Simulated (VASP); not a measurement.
# MoS2 in VASP: single point with r2SCAN

Aim: the single point of MoS2 with r2SCAN.

Program: VASP 6.6.1. These are calculated values, not measurements. Logs are shortened: lines on timing, memory, paths and dates and some standing lists are left out, and cuts for length are marked.

## 1. The cell of the first run

The cell holds a slab with vacuum, 9 atoms: a = 3.184 Å, b = 3.185 Å, c = 28.424 Å, α = 88.14°, β = 90.00°, γ = 120.00°.

## 2. Single point, r2SCAN (strain +0.0375 x Voigt [0, 0, 0, 1, 0, 0])

The input, POSCAR:

```
MoS2
1.0
    3.1842713585      0.0000000000      0.0000000000
   -1.5921356792      2.7576598890      0.0517061229
    0.0000000000      0.5328527635     28.4188140530
Mo S
3 6
Direct
    0.6666666667      0.3333333333      0.0000000000
    0.3333333333      0.6666666667      0.7714360451
    0.3333333333      0.6666666667      0.2285639549
    0.3333333333      0.6666666667      0.0546374042
    0.6666666667      0.3333333333      0.8260779181
    0.6666666667      0.3333333333      0.2831796040
    0.3333333333      0.6666666667      0.9453625958
    0.6666666667      0.3333333333      0.7168203960
    0.6666666667      0.3333333333      0.1739220819
```

The input, INCAR.step1:

```
SYSTEM = MoS2
PREC = Accurate
ENCUT = 520
ISMEAR = 0
SIGMA = 0.05
LREAL = .False.
LASPH = .True.
NELM = 60
NBANDS = 49
GGA = PE
ALGO = Normal
EDIFF = 1E-4
LWAVE = .True.
LCHARG = .False.
```

The input, INCAR.step2:

```
SYSTEM = MoS2
PREC = Accurate
ENCUT = 520
EDIFF = 1E-6
ISMEAR = 0
SIGMA = 0.05
LREAL = .False.
LASPH = .True.
NELM = 60
ALGO = Normal
ISIF = 2
LWAVE = .False.
LCHARG = .True.
METAGGA = R2SCAN
LMIXTAU = .True.
LELF = .True.
LVHAR = .True.
NBANDS = 49
ISTART = 1
```

The input, KPOINTS:

```
regular mesh
0
Gamma
  12 12 1
  0 0 0
```

Potentials or basis: VASP PAW PBE potentials, release 64 (Mo_sv, S).

Run with:

```
cat potpaw_PBE.64/Mo_sv/POTCAR potpaw_PBE.64/S/POTCAR > POTCAR
cp INCAR.step1 INCAR
mpirun -np 1 vasp_std > vasp.out
cp INCAR.step2 INCAR
mpirun -np 1 vasp_std > vasp.out
```

OUTCAR:

```text
SYSTEM = MoS2
   PREC = Accurate
   ENCUT = 520
   EDIFF = 1E-6
   ISMEAR = 0
   LREAL = .False.
   LASPH = .True.
   NELM = 60
   ISIF = 2
   METAGGA = R2SCAN
   ISTART = 1

 ion  position               nearest neighbor table
   1  0.667  0.333  0.000-   4 2.36   7 2.38   7 2.38   4 2.43   4 2.43   7 2.45
   2  0.333  0.667  0.771-   8 2.36   5 2.38   5 2.38   8 2.43   8 2.43   5 2.45
   3  0.333  0.667  0.229-   9 2.36   6 2.38   6 2.38   9 2.43   9 2.43   6 2.45
   4  0.333  0.667  0.055-   1 2.36   1 2.43   1 2.43
   5  0.667  0.333  0.826-   2 2.38   2 2.38   2 2.45
   6  0.667  0.333  0.283-   3 2.38   3 2.38   3 2.45
   7  0.333  0.667  0.945-   1 2.38   1 2.38   1 2.45
   8  0.667  0.333  0.717-   2 2.36   2 2.43   2 2.43
   9  0.667  0.333  0.174-   3 2.36   3 2.43   3 2.43

  LATTYP: Found a base centered monoclinic cell.
 ALAT       =     5.5162891826
 B/A-ratio  =     0.5772488086
 C/A-ratio  =     5.1527046838
 COS(beta)  =    -0.0374868210

  Lattice vectors:

 A1 = (  -1.5921356793,  -2.7576598890,  -0.0517061229)
 A2 = (   1.5921356792,  -2.7576598890,  -0.0517061229)
 A3 = (   0.0000000000,   0.5328527635,  28.4188140530)

Analysis of symmetry for initial positions (statically):
=====================================================================
 Subroutine PRICEL returns:
 Original cell was already a primitive cell.

 Routine SETGRP: Setting up the symmetry group for a
 base centered monoclinic supercell.

 Subroutine GETGRP returns: Found  2 space group operations
 (whereof  2 operations were pure point group operations)
 out of a pool of  4 trial point group operations.

The static configuration has the point symmetry C_1h.

Analysis of symmetry for dynamics (positions and initial velocities):
=====================================================================
 Subroutine PRICEL returns:
 Original cell was already a primitive cell.

 Routine SETGRP: Setting up the symmetry group for a
 base centered monoclinic supercell.

 Subroutine GETGRP returns: Found  2 space group operations
 (whereof  2 operations were pure point group operations)
 out of a pool of  4 trial point group operations.

The dynamic configuration has the point symmetry C_1h.

 Subroutine INISYM returns: Found  2 space group operations
 (whereof  2 operations are pure point group operations),
 and found     1 'primitive' translations

----------------------------------------------------------------------------------------

                                     Primitive cell

  volume of cell :     249.4618

  direct lattice vectors                    reciprocal lattice vectors
     3.184271359  0.000000000  0.000000000     0.314043587  0.181376915 -0.003400817
    -1.592135679  2.757659889  0.051706123     0.000000000  0.362753830 -0.006801634
     0.000000000  0.532852763 28.418814053     0.000000000 -0.000660006  0.035200332

  length of vectors
     3.184271359  3.184691132 28.423809109     0.362674131  0.362817590  0.035206519

  position of ions in fractional coordinates (direct lattice)
     0.666666667  0.333333333  0.000000000
     0.333333333  0.666666667  0.771436045
     0.333333333  0.666666667  0.228563955
     0.333333333  0.666666667  0.054637404
     0.666666667  0.333333333  0.826077918
     0.666666667  0.333333333  0.283179604
     0.333333333  0.666666667  0.945362596
     0.666666667  0.333333333  0.716820396
     0.666666667  0.333333333  0.173922082

  ion indices of the primitive-cell ions
   primitive index   ion index
                 1           1
                 2           2
                 3           3
                 4           4
                 5           5
                 6           6
                 7           7
                 8           8
                 9           9

----------------------------------------------------------------------------------------

 KPOINTS: regular mesh

Automatic generation of k-mesh.
 Grid dimensions read from file:
 generate k-points for:   12   12    1

 Generating k-lattice:

  Cartesian coordinates                     Fractional coordinates (reciprocal lattice)
     0.026170299  0.015114743 -0.000283401     0.083333333 -0.000000000  0.000000000
     0.000000000  0.030229486 -0.000566803     0.000000000  0.083333333  0.000000000
     0.000000000 -0.000660006  0.035200332     0.000000000  0.000000000  1.000000000

  Length of vectors
     0.030222844  0.030234799  0.035206519

  Shift w.r.t. Gamma in fractional coordinates (k-lattice)
     0.000000000  0.000000000  0.000000000

 Subroutine IBZKPT returns following result:
 ===========================================

 Found     43 irreducible k-points:

 Following reciprocal coordinates:
            Coordinates               Weight
  0.000000  0.000000  0.000000      1.000000
  0.083333  0.000000 -0.000000      4.000000
  0.166667  0.000000 -0.000000      4.000000
  0.250000 -0.000000  0.000000      4.000000
  0.333333  0.000000  0.000000      4.000000
  0.416667  0.000000  0.000000      4.000000
[... 16 lines left out ...]
  0.333333  0.166667  0.000000      4.000000
  0.416667  0.166667  0.000000      4.000000
 [... further k-points ...]
   k-points           NKPTS =     43   k-points in BZ     NKDIM =     43   number of bands    NBANDS=     49
   number of dos      NEDOS =    301   number of ions     NIONS =      9
   total plane-waves  NPLWV = 124416
   dimension x,y,z NGX =    24 NGY =   24 NGZ =  216
   dimension x,y,z NGXF=    48 NGYF=   48 NGZF=  432
   ions per type =               3   6
   NGX,Y,Z   is equivalent  to a cutoff of  12.53, 12.53, 12.63 a.u.
   NGXF,Y,Z  is equivalent  to a cutoff of  25.06, 25.06, 25.27 a.u.
 SYSTEM =  MoS2
   PREC   = accura    normal or accurate (medium, high low for compatibility)
   ISTART =      1    job   : 0-new  1-cont  2-samecut
   ICHARG =      0    charge: 1-file 2-atom 10-const
   ISPIN  =      1    spin polarized calculation?
   LNONCOLLINEAR =      F non collinear calculations
   LSORBIT =      F    spin-orbit coupling
   LASPH  =      T    aspherical Exc in radial PAW
   ENCUT  =  520.0 eV  38.22 Ry    6.18 a.u.   5.92  5.92 52.85*2*pi/ulx,y,z
   NELM   =     60;   NELMIN=  2; NELMDL=  0     # of ELM steps
   EDIFF  = 0.1E-05   stopping-criterion for ELM
   LREAL  =      F    real-space projection
   EDIFFG = 0.1E-04   stopping-criterion for IOM
   NSW    =      0    number of steps for IOM
   IBRION =     -1    ionic relax: 0-MD 1-quasi-New 2-CG
   NFREE  =      0    steps in history (QN), initial steepest desc. (CG)
   ISIF   =      2    stress and relaxation
   ISYM   =      2    0-nonsym 1-usesym 2-fastsym
   POTIM  = 0.5000    time-step for ionic-motion
   TEBEG  =    0.0;   TEEND  =   0.0 temperature during run
   PSTRESS=    0.0 pullay stress
   NELECT =      78.0000    total number of electrons
   NUPDOWN=      -1.0000    fix difference up-down
   EMIN   =  10.00;   EMAX   =-10.00  energy-range for DOS
   EFERMI =   0.00;   METHOD = LEGACY
   ISMEAR =     0;   SIGMA  =   0.05  broadening in eV -4-tet -1-fermi 0-gaus
   EFERMI_NEDOS =   21; number of points for ismear=-14 and -15
   IALGO  =     38    algorithm
   IMIX   =      4    mixing-type and parameters
     AMIX     =   0.40;   BMIX     =  1.00
     AMIX_MAG =   1.60;   BMIX_MAG =  1.00
  volume/ion in A,a.u.               =      27.72       187.05
  Fermi-wavevector in a.u.,A,eV,Ry     =   1.111147  2.099764 16.798415  1.234649
  Thomas-Fermi vector in A             =   2.247707
   LORBIT       =      0    0 simple, 1 ext, 2 COOP (PROOUT), +10 PAW based schemes
   METAGGA = R2SCAN    functional components
   LHFCALC =     F    Hartree Fock is set to
   AEXX    =    0.0000 exact exchange contribution
   IVDW    =     0    specifies the selected vdW correction
   LEPSILON=     F    determine dielectric tensor
   LRPA    =     F    only Hartree local field effects (RPA)
 non-spin polarized calculation
 Gauss-broadening in eV      SIGMA  =   0.05
  energy-cutoff  :      520.00
  volume of cell :      249.46
 maximum number of plane-waves:      6763
   NGX = 11   NGY = 11   NGZ =105

 number of electron      77.9999997 magnetization

 Free energy of the ion-electron system (eV)
  ---------------------------------------------------
  ext. energy  EPLUGINS =         0.00000000
  ---------------------------------------------------
  free energy    TOTEN  =      -134.98870217 eV

  energy without entropy =     -134.98870217  energy(sigma->0) =     -134.98870217

 E-fermi :   2.9797     XC(G=0):  -7.7621

 val. band max:        2.5989861875   @ k =   0.0000   0.0000   0.0000
 cond. band min:       3.8617636804   @ k =   0.3333   0.3333   0.0000
 fundamental gap:      1.2627774930
 Fermi energy:         2.9796838310

 k-point     1 :       0.0000    0.0000    0.0000
  band No.  band energies     occupation
      1     -60.6842      2.00000
      2     -60.6836      2.00000
      3     -60.6836      2.00000
      4     -34.0983      2.00000
      5     -34.0975      2.00000
      6     -34.0975      2.00000
[... 41 lines left out ...]
     48       5.3648      0.00000
     49       5.3901      0.00000

 k-point     2 :       0.0833    0.0000   -0.0000
  band No.  band energies     occupation
      1     -60.6815      2.00000
      2     -60.6808      2.00000
      3     -60.6808      2.00000
      4     -34.0929      2.00000
      5     -34.0920      2.00000
      6     -34.0920      2.00000
[... 41 lines left out ...]
     48       5.2364      0.00000
     49       5.3088      0.00000

 k-point     3 :       0.1667    0.0000   -0.0000
  band No.  band energies     occupation
      1     -60.6739      2.00000
      2     -60.6733      2.00000
      3     -60.6733      2.00000
      4     -34.0779      2.00000
      5     -34.0771      2.00000
      6     -34.0771      2.00000
[... 41 lines left out ...]
     48       5.1838      0.00000
     49       5.6647      0.00000

 k-point     4 :       0.2500   -0.0000    0.0000
  band No.  band energies     occupation
      1     -60.6636      2.00000
      2     -60.6630      2.00000
      3     -60.6629      2.00000
      4     -34.0917      2.00000
      5     -34.0911      2.00000
      6     -34.0911      2.00000
[... 977 lines left out ...]
     48       5.5817      0.00000
     49       6.6981      0.00000

 k-point    23 :       0.3333    0.1667    0.0000
  band No.  band energies     occupation
      1     -60.6429      2.00000
      2     -60.6423      2.00000
      3     -60.6423      2.00000
      4     -34.2378      2.00000
      5     -34.2371      2.00000
      6     -34.2371      2.00000
[... 41 lines left out ...]
     48       5.9116      0.00000
     49       6.6978      0.00000

 k-point    24 :       0.4167    0.1667    0.0000
  band No.  band energies     occupation
      1     -60.6405      2.00000
      2     -60.6398      2.00000
      3     -60.6398      2.00000
      4     -34.2548      2.00000
      5     -34.2542      2.00000
      6     -34.2542      2.00000
[... 41 lines left out ...]
     48       6.0413      0.00000
     49       6.6629      0.00000

 [... further k-points ...]
[... 5 lines left out ...]
  --------------------------------------------------------------------------------------
  -------------------------------------------------------------------------------------
  Total        0.2288572      0.3890741      0.2972063      0.0000000     -5.2034034     -0.0000000
  in kB        1.4698435      2.4988427      1.9088181      0.0000000    -33.4190473     -0.0000000
  external PRESSURE =       1.9591681 kB  Pullay stress =       0.0000000 kB

 VOLUME and BASIS-vectors are now :
 -----------------------------------------------------------------------------
  energy-cutoff  :      520.00
  volume of cell :      249.46
      direct lattice vectors                 reciprocal lattice vectors
     3.184271359  0.000000000  0.000000000     0.314043587  0.181376915 -0.003400817
    -1.592135679  2.757659889  0.051706123     0.000000000  0.362753830 -0.006801634
     0.000000000  0.532852763 28.418814053     0.000000000 -0.000660006  0.035200332

 POSITION                                       TOTAL-FORCE (eV/Angst)
 -----------------------------------------------------------------------------------
      1.59214      0.91922      0.01724         0.000000      0.049988     -0.002051
     -0.00000      2.24950     21.95777        -0.000000     -0.049324      0.001839
     -0.00000      1.96023      6.52999        -0.000000     -0.050888      0.002270
     -0.00000      1.86755      1.58720        -0.000000     -0.568924      0.046359
      1.59214      1.35940     23.49339        -0.000000     -0.517298      0.043862
      1.59214      1.07011      8.06486        -0.000000     -0.527229      0.045926
     -0.00000      2.34218     26.90055         0.000000      0.516836     -0.044124
      1.59214      1.30118     20.38842         0.000000      0.577353     -0.047981
      1.59214      1.01189      4.95989         0.000000      0.569486     -0.046100
 -----------------------------------------------------------------------------------
    total drift:                                0.000001      0.000006      0.000042

  FREE ENERGIE OF THE ION-ELECTRON SYSTEM (eV)
  ---------------------------------------------------
  free  energy   TOTEN  =      -134.9887021748 eV

  energy  without entropy=     -134.9887021748  energy(sigma->0) =     -134.98870217
```

Wall time 77 min (1 thread of Oxide Virtual Turin-like, shared host); peak memory 0.6 GiB.

What came out:

- Free energy: -134.9887 eV
- Largest force: 0.579 eV/Å
- Band gap on the k mesh: 1.26 eV (least direct gap 1.73 eV)

Forces in eV/Å, atoms in the order of the input:
```
Mo   0.000  0.050 -0.002
Mo   0.000 -0.049  0.002
Mo   0.000 -0.051  0.002
S    0.000 -0.569  0.046
S    0.000 -0.517  0.044
S    0.000 -0.527  0.046
S    0.000  0.517 -0.044
S    0.000  0.577 -0.048
S    0.000  0.569 -0.046
```

Caveat: the cell differs from its parent crystal (strain +0.0375 x Voigt [0, 0, 0, 1, 0, 0]); there is no dipole correction, which matters where the two faces differ; the PAW data sets were made with another functional, which shifts forces and pressure a little.
